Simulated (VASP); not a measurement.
# InAs (R3m) in VASP: single point with LDA

Aim: the single point of InAs with LDA.

Everything below comes from runs of VASP 6.6.1. Logs are shortened: lines on timing, memory, paths and dates and some standing lists are left out, and cuts for length are marked.

## Step 1: The cell of the first run

It takes space group R3m (No. 160, trigonal). The conventional cell has a = 4.304 Å, b = 4.304 Å, c = 10.378 Å, α = 90.00°, β = 90.00°, γ = 120.00°. In (site symmetry 3m) has 4 As at 2.59 to 2.63 Å within 3.4 Å. As (site symmetry 3m) has 4 In at 2.59 to 2.63 Å within 3.4 Å.

## Step 2: Single point, LDA

INCAR reads:

```
PREC = Accurate
ENCUT = 500
EDIFF = 1E-6
ISMEAR = 0
SIGMA = 0.02
LREAL = False
LASPH = True
NELM = 120
ALGO = Normal
ISIF = 2
LWAVE = False
LCHARG = False
NBANDS = 36
GGA_COMPAT = False
```

KPOINTS reads:

```
regular mesh
0
Gamma
  10 10 4
```

POSCAR reads:

```
InAs
1.0
    4.3042734106      0.0000000000      0.0000000000
   -2.1521367053      3.7276101184      0.0000000000
    0.0000000000      0.0000000000     10.3775817535
In As
3 3
Direct
    0.0000000000      0.0000000000     -0.0000139691
    0.6666666667      0.3333333333      0.3333193643
    0.3333333333      0.6666666667      0.6666526976
    0.0000000000      0.0000000000      0.2500139691
    0.6666666667      0.3333333333      0.5833473024
    0.3333333333      0.6666666667      0.9166806357
```

Potentials or basis: VASP PAW LDA potentials, release 64 (In_d, As).

Launch:

```
$ cat potpaw_LDA.64/In_d/POTCAR potpaw_LDA.64/As/POTCAR > POTCAR
$ mpirun -np 1 vasp_std > vasp.out
```

OUTCAR:

```text
PREC = Accurate
   ENCUT = 500
   EDIFF = 1E-6
   ISMEAR = 0
   LREAL = False
   LASPH = True
   NELM = 120
   ISIF = 2

 ion  position               nearest neighbor table
   1  0.000  0.000  1.000-   4 2.59   6 2.63   6 2.63   6 2.63
   2  0.667  0.333  0.333-   5 2.59   4 2.63   4 2.63   4 2.63
   3  0.333  0.667  0.667-   6 2.59   5 2.63   5 2.63   5 2.63
   4  0.000  0.000  0.250-   1 2.59   2 2.63   2 2.63   2 2.63
   5  0.667  0.333  0.583-   2 2.59   3 2.63   3 2.63   3 2.63
   6  0.333  0.667  0.917-   3 2.59   1 2.63   1 2.63   1 2.63

  LATTYP: Found a hexagonal cell.
 ALAT       =     4.3042734106
 C/A-ratio  =     2.4109950190

  Lattice vectors:

 A1 = (   4.3042734106,   0.0000000000,   0.0000000000)
 A2 = (  -2.1521367053,   3.7276101184,   0.0000000000)
 A3 = (   0.0000000000,   0.0000000000,  10.3775817535)

Analysis of symmetry for initial positions (statically):
=====================================================================
 Subroutine PRICEL returns following result:

  LATTYP: Found a trigonal (rhomboedric) cell.
 ALAT       =     4.2592971755
 COS(alpha) =     0.4893847041

  Lattice vectors:

 A1 = (  -2.1521367049,  -1.2425367064,  -3.4591939185)
 A2 = (  -0.0000000002,   2.4850734124,  -3.4591939175)
 A3 = (   2.1521367051,  -1.2425367060,  -3.4591939175)

   3 primitive cells build up your supercell.

 Routine SETGRP: Setting up the symmetry group for a
 hexagonal supercell.

 Subroutine GETGRP returns: Found  6 space group operations
 (whereof  6 operations were pure point group operations)
 out of a pool of 24 trial point group operations.

The static configuration has the point symmetry C_3v.

Analysis of symmetry for dynamics (positions and initial velocities):
=====================================================================
 Subroutine PRICEL returns following result:

  LATTYP: Found a trigonal (rhomboedric) cell.
 ALAT       =     4.2592971755
 COS(alpha) =     0.4893847041

  Lattice vectors:

 A1 = (  -2.1521367049,  -1.2425367064,  -3.4591939185)
 A2 = (  -0.0000000002,   2.4850734124,  -3.4591939175)
 A3 = (   2.1521367051,  -1.2425367060,  -3.4591939175)

   3 primitive cells build up your supercell.

 Routine SETGRP: Setting up the symmetry group for a
 hexagonal supercell.

 Subroutine GETGRP returns: Found  6 space group operations
 (whereof  6 operations were pure point group operations)
 out of a pool of 24 trial point group operations.

The dynamic configuration has the point symmetry C_3v.

 Subroutine INISYM returns: Found  6 space group operations
 (whereof  6 operations are pure point group operations),
 and found     3 'primitive' translations

----------------------------------------------------------------------------------------

                                     Primitive cell

  volume of cell :      55.5016

  direct lattice vectors                    reciprocal lattice vectors
    -2.152136705 -1.242536706 -3.459193919    -0.232327249 -0.134134200 -0.096361563
    -0.000000000  2.485073412 -3.459193917    -0.000000000  0.268268399 -0.096361563
     2.152136705 -1.242536706 -3.459193917     0.232327249 -0.134134200 -0.096361563

  length of vectors
     4.259297175  4.259297175  4.259297175     0.285049969  0.285049969  0.285049969

  position of ions in fractional coordinates (direct lattice)
     0.000013969  0.000013969  0.000013969
     0.749986031  0.749986031  0.749986031

  ion indices of the primitive-cell ions
   primitive index   ion index
                 1           1
                 2           4

----------------------------------------------------------------------------------------

 KPOINTS: regular mesh

Automatic generation of k-mesh.
 Grid dimensions read from file:
 generate k-points for:   10   10    4

 Generating k-lattice:

  Cartesian coordinates                     Fractional coordinates (reciprocal lattice)
     0.023232725  0.013413420  0.000000000     0.100000000  0.000000000  0.000000000
     0.000000000  0.026826840  0.000000000     0.000000000  0.100000000  0.000000000
     0.000000000  0.000000000  0.024090391     0.000000000  0.000000000  0.250000000

  Length of vectors
     0.026826840  0.026826840  0.024090391

  Shift w.r.t. Gamma in fractional coordinates (k-lattice)
     0.000000000  0.000000000  0.000000000

 Subroutine IBZKPT returns following result:
 ===========================================

 Found     50 irreducible k-points:

 Following reciprocal coordinates:
            Coordinates               Weight
  0.000000  0.000000  0.000000      1.000000
  0.100000 -0.000000  0.000000      6.000000
  0.200000 -0.000000  0.000000      6.000000
  0.300000 -0.000000  0.000000      6.000000
  0.400000 -0.000000  0.000000      6.000000
  0.500000  0.000000  0.000000      3.000000
[... 16 lines left out ...]
  0.000000  0.400000  0.250000      6.000000
  0.500000  0.000000  0.250000      6.000000
 [... further k-points ...]
   k-points           NKPTS =     50   k-points in BZ     NKDIM =     50   number of bands    NBANDS=     36
   number of dos      NEDOS =    301   number of ions     NIONS =      6
   total plane-waves  NPLWV =  81920
   dimension x,y,z NGX =    32 NGY =   32 NGZ =   80
   dimension x,y,z NGXF=    64 NGYF=   64 NGZF=  160
   ions per type =               3   3
   NGX,Y,Z   is equivalent  to a cutoff of  12.36, 12.36, 12.82 a.u.
   NGXF,Y,Z  is equivalent  to a cutoff of  24.72, 24.72, 25.63 a.u.
 SYSTEM =  unknown system
   PREC   = accura    normal or accurate (medium, high low for compatibility)
   ISTART =      0    job   : 0-new  1-cont  2-samecut
   ICHARG =      2    charge: 1-file 2-atom 10-const
   ISPIN  =      1    spin polarized calculation?
   LNONCOLLINEAR =      F non collinear calculations
   LSORBIT =      F    spin-orbit coupling
   LASPH  =      T    aspherical Exc in radial PAW
   ENCUT  =  500.0 eV  36.75 Ry    6.06 a.u.   7.85  7.85 18.92*2*pi/ulx,y,z
   NELM   =    120;   NELMIN=  2; NELMDL= -5     # of ELM steps
   EDIFF  = 0.1E-05   stopping-criterion for ELM
   LREAL  =      F    real-space projection
   EDIFFG = 0.1E-04   stopping-criterion for IOM
   NSW    =      0    number of steps for IOM
   IBRION =     -1    ionic relax: 0-MD 1-quasi-New 2-CG
   NFREE  =      0    steps in history (QN), initial steepest desc. (CG)
   ISIF   =      2    stress and relaxation
   ISYM   =      2    0-nonsym 1-usesym 2-fastsym
   POTIM  = 0.5000    time-step for ionic-motion
   TEBEG  =    0.0;   TEEND  =   0.0 temperature during run
   PSTRESS=    0.0 pullay stress
   NELECT =      54.0000    total number of electrons
   NUPDOWN=      -1.0000    fix difference up-down
   EMIN   =  10.00;   EMAX   =-10.00  energy-range for DOS
   EFERMI =   0.00;   METHOD = LEGACY
   ISMEAR =     0;   SIGMA  =   0.02  broadening in eV -4-tet -1-fermi 0-gaus
   EFERMI_NEDOS =   21; number of points for ismear=-14 and -15
   IALGO  =     38    algorithm
   IMIX   =      4    mixing-type and parameters
     AMIX     =   0.40;   BMIX     =  1.00
     AMIX_MAG =   1.60;   BMIX_MAG =  1.00
  volume/ion in A,a.u.               =      27.75       187.27
  Fermi-wavevector in a.u.,A,eV,Ry     =   1.124771  2.125508 17.212849  1.265109
  Thomas-Fermi vector in A             =   2.261444
   LORBIT       =      0    0 simple, 1 ext, 2 COOP (PROOUT), +10 PAW based schemes
   GGA     = CA    functional components
   LHFCALC =     F    Hartree Fock is set to
   AEXX    =    0.0000 exact exchange contribution
   IVDW    =     0    specifies the selected vdW correction
   LEPSILON=     F    determine dielectric tensor
   LRPA    =     F    only Hartree local field effects (RPA)
 non-spin polarized calculation
 Gauss-broadening in eV      SIGMA  =   0.02
  energy-cutoff  :      500.00
  volume of cell :      166.50
 maximum number of plane-waves:      4250
   NGX = 15   NGY = 15   NGZ = 37

 number of electron      53.9999997 magnetization

 Free energy of the ion-electron system (eV)
  ---------------------------------------------------
  ext. energy  EPLUGINS =         0.00000000
  ---------------------------------------------------
  free energy    TOTEN  =       -27.07467607 eV

  energy without entropy =      -27.07464813  energy(sigma->0) =      -27.07466210

 E-fermi :   4.3057     XC(G=0):  -9.3953

 val. band max:        4.2827771353   @ k =   0.0000   0.0000   0.0000
 cond. band min:       4.3234854561   @ k =   0.0000   0.0000   0.0000
 fundamental gap:      0.0407083208
 Fermi energy:         4.3057277424

 k-point     1 :       0.0000    0.0000    0.0000
  band No.  band energies     occupation
      1     -10.1607      2.00000
      2     -10.1607      2.00000
      3     -10.0585      2.00000
      4     -10.0500      2.00000
      5     -10.0500      2.00000
      6     -10.0219      2.00000
[... 28 lines left out ...]
     35       8.8920      0.00000
     36       8.8920      0.00000

 k-point     2 :       0.1000   -0.0000    0.0000
  band No.  band energies     occupation
      1     -10.1669      2.00000
      2     -10.1650      2.00000
      3     -10.0638      2.00000
      4     -10.0538      2.00000
      5     -10.0460      2.00000
      6     -10.0206      2.00000
[... 28 lines left out ...]
     35       8.8238      0.00000
     36       8.9316      0.00000

 k-point     3 :       0.2000   -0.0000    0.0000
  band No.  band energies     occupation
      1     -10.1858      2.00000
      2     -10.1745      2.00000
      3     -10.0950      2.00000
      4     -10.0454      2.00000
      5     -10.0358      2.00000
      6     -10.0153      2.00000
[... 28 lines left out ...]
     35       8.9921      0.00000
     36       9.3892      0.00000
[... 742 lines left out ...]
 k-point    23 :       0.0000    0.4000    0.2500
  band No.  band energies     occupation
      1     -10.2300      2.00000
      2     -10.1809      2.00000
      3     -10.1783      2.00000
      4     -10.0209      2.00000
      5     -10.0148      2.00000
      6     -10.0128      2.00000
[... 28 lines left out ...]
     35       9.8222      0.00000
     36      10.5626      0.00000

 k-point    24 :       0.5000    0.0000    0.2500
  band No.  band energies     occupation
      1     -10.2330      2.00000
      2     -10.1998      2.00000
      3     -10.1777      2.00000
      4     -10.0234      2.00000
      5     -10.0165      2.00000
      6     -10.0073      2.00000
[... 28 lines left out ...]
     35      10.1415      0.00000
     36      10.7766      0.00000

 [... further k-points ...]

------------------------ aborting loop because EDIFF is reached ----------------------------------------

  FORCE on cell =-STRESS in cart. coord.  units (eV):
  Direction    XX          YY          ZZ          XY          YZ          ZX
  --------------------------------------------------------------------------------------
  -------------------------------------------------------------------------------------
  Total       -1.3436702     -1.3436702      0.6303432      0.0000000      0.0000000     -0.0000000
  in kB      -12.9293523    -12.9293523      6.0654235      0.0000000      0.0000000     -0.0000000
  external PRESSURE =      -6.5977604 kB  Pullay stress =       0.0000000 kB

 VOLUME and BASIS-vectors are now :
 -----------------------------------------------------------------------------
  energy-cutoff  :      500.00
  volume of cell :      166.50
      direct lattice vectors                 reciprocal lattice vectors
     4.304273411  0.000000000  0.000000000     0.232327249  0.134134200  0.000000000
    -2.152136705  3.727610118  0.000000000     0.000000000  0.268268399  0.000000000
     0.000000000  0.000000000 10.377581753     0.000000000  0.000000000  0.096361563

 POSITION                                       TOTAL-FORCE (eV/Angst)
 -----------------------------------------------------------------------------------
      0.00000      0.00000     10.37744         0.000000      0.000000     -0.147025
      2.15214      1.24254      3.45905         0.000000     -0.000000     -0.147025
     -0.00000      2.48507      6.91824         0.000000     -0.000000     -0.147025
      0.00000      0.00000      2.59454         0.000000      0.000000      0.147025
      2.15214      1.24254      6.05373        -0.000000      0.000000      0.147025
     -0.00000      2.48507      9.51293        -0.000000      0.000000      0.147025
 -----------------------------------------------------------------------------------
    total drift:                                0.000000     -0.000000      0.000726

  FREE ENERGIE OF THE ION-ELECTRON SYSTEM (eV)
  ---------------------------------------------------
  free  energy   TOTEN  =       -27.0746760698 eV

  energy  without entropy=      -27.0746481265  energy(sigma->0) =      -27.07466210
```

Wall time 4.3 min (1 thread of Oxide Virtual Turin-like, shared host); peak memory 0.33 GiB.

Results:

```yaml
Free_energy: -27.0747 eV
Pressure: -0.7 GPa
Largest_force: 0.147 eV/Å
Band_gap_on_the_k_mesh: 0.04 eV
```

Forces on the atoms (eV/Å):
```
In   0.000  0.000 -0.147
In   0.000  0.000 -0.147
In   0.000  0.000 -0.147
As   0.000  0.000  0.147
As   0.000  0.000  0.147
As   0.000  0.000  0.147
```

Caveat: semilocal functionals underestimate gaps, and a narrow one can read as zero; spin-orbit coupling is left out, which moves the levels of the heavy elements.
